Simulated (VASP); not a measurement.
# CoSi2 (P3m1) in VASP: notebook

CoSi2 is run at these levels: PBE; tasks: single point.

Everything below comes from runs of VASP 6.6.1. Logs are shortened: lines on timing, memory, paths and dates and some standing lists are left out, and cuts for length are marked.

## 1. The cell of the first run

It takes space group P3m1 (No. 156, trigonal). Conventional cell: a = 3.790 Å, b = 3.790 Å, c = 12.284 Å, α = 90.00°, β = 90.00°, γ = 120.00°. Within 3.1 Å of Co (site symmetry 3m) lie 4 Si at 2.32 Å. Co (site symmetry 3m) has 8 Si at 2.32 Å within 3.1 Å. Co (site symmetry 3m) has 8 Si at 2.32 Å within 3.1 Å. Si (site symmetry 3m) has 4 Co at 2.32 Å and 6 Si at 2.68 Å within 3.1 Å. Within 3.1 Å of Si (site symmetry 3m) lie 3 Co at 2.32 Å and 6 Si at 2.68 Å. Si (site symmetry 3m) has 4 Co at 2.32 Å and 3 Si at 2.68 Å within 3.1 Å. Within 3.1 Å of Si (site symmetry 3m) lie 1 Co at 2.32 Å and 3 Si at 2.68 Å. Within 3.1 Å of Si (site symmetry 3m) lie 4 Co at 2.32 Å and 6 Si at 2.68 Å.

## 2. Single point, PBE (the distance across one plane changed)

INCAR

```
SYSTEM = CoSi2
  ALGO = Normal
  EDIFF = 1E-7
  ENCUT = 520
  GGA = PE
  ISIF = 2
  ISMEAR = 0
  LASPH = .TRUE.
  LCHARG = .FALSE.
  LREAL = .FALSE.
  LWAVE = .FALSE.
  NBANDS = 36
  NELM = 100
  PREC = Accurate
  SIGMA = 0.15
```

KPOINTS

```
k-points
0
G
  14 14 5
  0 0 0
```

POSCAR

```
CoSi2
1.0
    2.6799390577     -2.6799390577      0.0000000000
    2.6799390577      0.0000000000     -2.6799390577
    7.0919289230      7.0919289230      7.0919289230
Co Si
3 6
Direct
    1.0000000000      0.0000000000      0.7242936651
    0.3333333333      0.3333333333      0.4723698150
    0.6666666667      0.6666666667      0.2204459650
    0.6666666667      0.6666666667      0.4093888525
    1.0000000000      0.0000000000      0.1574650025
    0.3333333333      0.3333333333      0.6613127025
    0.6666666667      0.6666666667      0.0315030774
    1.0000000000      1.0000000000      0.5353507775
    0.3333333333      0.3333333333      0.2834269275
```

Potentials or basis: VASP PAW PBE potentials, release 64 (Co, Si).

The run is started by

```sh
$ cat potpaw_PBE.64/Co/POTCAR potpaw_PBE.64/Si/POTCAR > POTCAR
$ mpirun -np 1 vasp_std > vasp.out
```

OUTCAR:

```text
SYSTEM = CoSi2
   EDIFF = 1E-7
   ENCUT = 520
   GGA = PE
   ISIF = 2
   ISMEAR = 0
   LASPH = .TRUE.
   LREAL = .FALSE.
   NELM = 100
   PREC = Accurate

 ion  position               nearest neighbor table
   1  0.000  0.000  0.724-   6 2.32   6 2.32   6 2.32   8 2.32
   2  0.333  0.333  0.472-   6 2.32   9 2.32   4 2.32   8 2.32   4 2.32   8 2.32   8 2.32   4 2.32

   3  0.667  0.667  0.220-   4 2.32   9 2.32   9 2.32   5 2.32   5 2.32   5 2.32   9 2.32   7 2.32

   4  0.667  0.667  0.409-   3 2.32   2 2.32   2 2.32   2 2.32   9 2.68   9 2.68   8 2.68   8 2.68
                             8 2.68   9 2.68
   5  0.000  0.000  0.157-   3 2.32   3 2.32   3 2.32   9 2.68   9 2.68   9 2.68   7 2.68   7 2.68
                             7 2.68
   6  0.333  0.333  0.661-   2 2.32   1 2.32   1 2.32   1 2.32   8 2.68   8 2.68   8 2.68
   7  0.667  0.667  0.032-   3 2.32   5 2.68   5 2.68   5 2.68
   8  0.000  0.000  0.535-   2 2.32   2 2.32   2 2.32   1 2.32   4 2.68   6 2.68   4 2.68   6 2.68
                             4 2.68   6 2.68
   9  0.333  0.333  0.283-   2 2.32   3 2.32   3 2.32   3 2.32   4 2.68   4 2.68   5 2.68   5 2.68
                             5 2.68   4 2.68

  LATTYP: Found a hexagonal cell.
 ALAT       =     3.7900061617
 C/A-ratio  =     3.2410451841

  Lattice vectors:

 A1 = (  -2.6799390577,   0.0000000000,   2.6799390577)
 A2 = (   2.6799390577,  -2.6799390577,   0.0000000000)
 A3 = (   7.0919289230,   7.0919289230,   7.0919289230)

Analysis of symmetry for initial positions (statically):
=====================================================================
 Subroutine PRICEL returns:
 Original cell was already a primitive cell.

 Routine SETGRP: Setting up the symmetry group for a
 hexagonal supercell.

 Subroutine GETGRP returns: Found  6 space group operations
 (whereof  6 operations were pure point group operations)
 out of a pool of 24 trial point group operations.

The static configuration has the point symmetry C_3v.

Analysis of symmetry for dynamics (positions and initial velocities):
=====================================================================
 Subroutine PRICEL returns:
 Original cell was already a primitive cell.

 Routine SETGRP: Setting up the symmetry group for a
 hexagonal supercell.

 Subroutine GETGRP returns: Found  6 space group operations
 (whereof  6 operations were pure point group operations)
 out of a pool of 24 trial point group operations.

The dynamic configuration has the point symmetry C_3v.

 Subroutine INISYM returns: Found  6 space group operations
[... 118 lines left out ...]
   ISYM   =      2    0-nonsym 1-usesym 2-fastsym
   POTIM  = 0.5000    time-step for ionic-motion
   TEBEG  =    0.0;   TEEND  =   0.0 temperature during run
   PSTRESS=    0.0 pullay stress
   NELECT =      51.0000    total number of electrons
   NUPDOWN=      -1.0000    fix difference up-down
   EMIN   =  10.00;   EMAX   =-10.00  energy-range for DOS
   EFERMI =   0.00;   METHOD = LEGACY
   ISMEAR =     0;   SIGMA  =   0.15  broadening in eV -4-tet -1-fermi 0-gaus
   EFERMI_NEDOS =   21; number of points for ismear=-14 and -15
   IALGO  =     38    algorithm
   IMIX   =      4    mixing-type and parameters
     AMIX     =   0.40;   BMIX     =  1.00
     AMIX_MAG =   1.60;   BMIX_MAG =  1.00
  volume/ion in A,a.u.               =      16.98       114.57
  Fermi-wavevector in a.u.,A,eV,Ry     =   1.135585  2.145945 17.545445  1.289554
  Thomas-Fermi vector in A             =   2.272290
   LORBIT       =      0    0 simple, 1 ext, 2 COOP (PROOUT), +10 PAW based schemes
   GGA     = PE    functional components
   LHFCALC =     F    Hartree Fock is set to
   AEXX    =    0.0000 exact exchange contribution
   IVDW    =     0    specifies the selected vdW correction
   LEPSILON=     F    determine dielectric tensor
   LRPA    =     F    only Hartree local field effects (RPA)
 non-spin polarized calculation
 Gauss-broadening in eV      SIGMA  =   0.15
  energy-cutoff  :      520.00
  volume of cell :      152.80
 maximum number of plane-waves:      4141
   NGX = 15   NGY = 15   NGZ = 45

 number of electron      51.0000005 magnetization

 Free energy of the ion-electron system (eV)
  ---------------------------------------------------
  ext. energy  EPLUGINS =         0.00000000
  ---------------------------------------------------
  free energy    TOTEN  =       -54.24343991 eV

  energy without entropy =      -54.17648541  energy(sigma->0) =      -54.20996266

 E-fermi :   6.4890     XC(G=0): -10.1003

 val. band max:        6.4789142785   @ k =   0.0714   0.0000   0.2000
 cond. band min:       6.4938291581   @ k =  -0.4286   0.2857   0.4000
 fundamental gap:      0.0149148796
 Fermi energy:         6.4889565777

 k-point     1 :       0.0000    0.0000    0.0000
  band No.  band energies     occupation
      1      -6.1625      2.00000
      2      -5.0263      2.00000
      3      -3.1678      2.00000
      4      -1.4380      2.00000
      5       0.5835      2.00000
      6       2.6051      2.00000
[... 925 lines left out ...]
     35      11.4463      0.00000
     36      11.9398      0.00000

 [... further k-points ...]

------------------------ aborting loop because EDIFF is reached ----------------------------------------

  FORCE on cell =-STRESS in cart. coord.  units (eV):
  Direction    XX          YY          ZZ          XY          YZ          ZX
  --------------------------------------------------------------------------------------
  -------------------------------------------------------------------------------------
  Total       -3.6610532     -3.6610532     -3.6610532      1.2454171      1.2454171      1.2454171
  in kB      -38.3867337    -38.3867337    -38.3867337     13.0583993     13.0583993     13.0583993
  external PRESSURE =     -38.3867337 kB  Pullay stress =       0.0000000 kB

 VOLUME and BASIS-vectors are now :
 -----------------------------------------------------------------------------
  energy-cutoff  :      520.00
  volume of cell :      152.80
      direct lattice vectors                 reciprocal lattice vectors
     2.679939058 -2.679939058  0.000000000     0.124380938 -0.248761876  0.124380938
     2.679939058  0.000000000 -2.679939058     0.124380938  0.124380938 -0.248761876
     7.091928923  7.091928923  7.091928923     0.047001787  0.047001787  0.047001787

 POSITION                                       TOTAL-FORCE (eV/Angst)
 -----------------------------------------------------------------------------------
      5.13664      5.13664      5.13664        -0.247909     -0.247909     -0.247909
      5.13664      2.45670      2.45670         0.167807      0.167807      0.167807
      5.13664     -0.22324     -0.22324        -0.235615     -0.235615     -0.235615
      6.47661      1.11673      1.11673        -0.157752     -0.157752     -0.157752
      1.11673      1.11673      1.11673        -0.261290     -0.261290     -0.261290
      6.47661      3.79667      3.79667         0.078737      0.078737      0.078737
      3.79667     -1.56321     -1.56321         0.038464      0.038464      0.038464
      3.79667      3.79667      3.79667         0.353262      0.353262      0.353262
      3.79667      1.11673      1.11673         0.264296      0.264296      0.264296
 -----------------------------------------------------------------------------------
    total drift:                               -0.000256     -0.000256     -0.000256

  FREE ENERGIE OF THE ION-ELECTRON SYSTEM (eV)
  ---------------------------------------------------
  free  energy   TOTEN  =       -54.2434399066 eV

  energy  without entropy=      -54.1764854121  energy(sigma->0) =      -54.20996266
```

stdout:

```text
POSCAR found type information on POSCAR CoSi
 POSCAR found :  2 types and       9 ions
 scaLAPACK will be used
 LDA part: xc-table for (Slater+PW92), standard interpolation
 POSCAR, INCAR and KPOINTS ok, starting setup
 FFT: planning ... GRIDC
 FFT: planning ... GRID_SOFT
 FFT: planning ... GRID
 WAVECAR not read
 entering main loop
```

It took 13 min on 1 thread of Intel Xeon Platinum 8488C (Sapphire Rapids), shared host; peak memory 0.55 GiB.

Results:

```
Free energy            : -54.2434 eV
Pressure               : -3.8 GPa
Largest force          : 0.612 eV/Å
Band gap on the k mesh : zero (an odd number of electrons rules out a gap without spin polarisation)
```

Forces on the atoms (eV/Å):
```
Co  -0.248 -0.248 -0.248
Co   0.168  0.168  0.168
Co  -0.236 -0.236 -0.236
Si  -0.158 -0.158 -0.158
Si  -0.261 -0.261 -0.261
Si   0.079  0.079  0.079
Si   0.038  0.038  0.038
Si   0.353  0.353  0.353
Si   0.264  0.264  0.264
```

Caveat: the cell differs from its parent crystal (the distance across one plane changed); the cell stands under tension; the run has no spin polarisation. Spin polarisation is off, so any magnetic state and its effect on volume and gap are missing.

## 3. Single point, PBE (the distance across one plane changed)

INCAR

```
SYSTEM = CoSi2
ALGO = Normal ; EDIFF = 1E-6
ENCUT = 520 ; GGA = PE
ISIF = 2 ; ISMEAR = 0
LASPH = .True. ; LCHARG = .False.
LREAL = .False. ; LWAVE = .False.
NBANDS = 36 ; NELM = 60
PREC = Accurate ; SIGMA = 0.15
```

KPOINTS

```
k-points
0
Gamma
  14 14 5
  0 0 0
```

POSCAR

```
CoSi2
1.0
    2.6799390577     -2.6799390577      0.0000000000
    2.6799390577      0.0000000000     -2.6799390577
    8.8239797305      8.8239797305      8.8239797305
Co Si
3 6
Direct
    1.0000000000      0.0000000000      0.5821227325
    0.3333333333      0.3333333333      0.3796487816
    0.6666666667      0.6666666667      0.1771748307
    0.6666666667      0.6666666667      0.3290302939
    1.0000000000      0.0000000000      0.1265563430
    0.3333333333      0.3333333333      0.5315042447
    0.6666666667      0.6666666667      0.0253193676
    1.0000000000      1.0000000000      0.4302672693
    0.3333333333      0.3333333333      0.2277933184
```

Potentials or basis: VASP PAW PBE potentials, release 64 (Co, Si).

The run is started by

```sh
$ cat potpaw_PBE.64/Co/POTCAR potpaw_PBE.64/Si/POTCAR > POTCAR
$ mpirun -np 1 vasp_std > vasp.out
```

Run time: 18 min. Hardware: 1 thread of Intel Xeon Platinum 8488C (Sapphire Rapids), shared host; peak memory 0.65 GiB.

Results (log left out):

```
Free energy            : -54.1110 eV
Pressure               : -2.9 GPa
Largest force          : 0.777 eV/Å
Band gap on the k mesh : zero (an odd number of electrons rules out a gap without spin polarisation)
```

Forces on the atoms (eV/Å):
```
Co  -0.448 -0.448 -0.448
Co   0.231  0.231  0.231
Co  -0.205 -0.205 -0.205
Si  -0.183 -0.183 -0.183
Si  -0.244 -0.244 -0.244
Si   0.163  0.163  0.163
Si   0.063  0.063  0.063
Si   0.344  0.344  0.344
Si   0.280  0.280  0.280
```

Stress tensor (GPa, compression positive):
```
-2.86  1.37  1.37
 1.37 -2.86  1.37
 1.37  1.37 -2.86
```

Levels at points of the mesh, in eV from the Fermi level:
```
           k point  band 24  band 25  band 26  band 27  band 28  band 29
(0.00, 0.00, 0.00)     1.24     1.57     1.57     1.87     2.55     3.05
(0.50, 0.00, 0.00)    -0.75    -0.57    -0.54    -0.22     1.83     1.94
```

Caveat: the cell differs from its parent crystal (the distance across one plane changed); the run has no spin polarisation. Spin polarisation is off, so any magnetic state and its effect on volume and gap are missing.
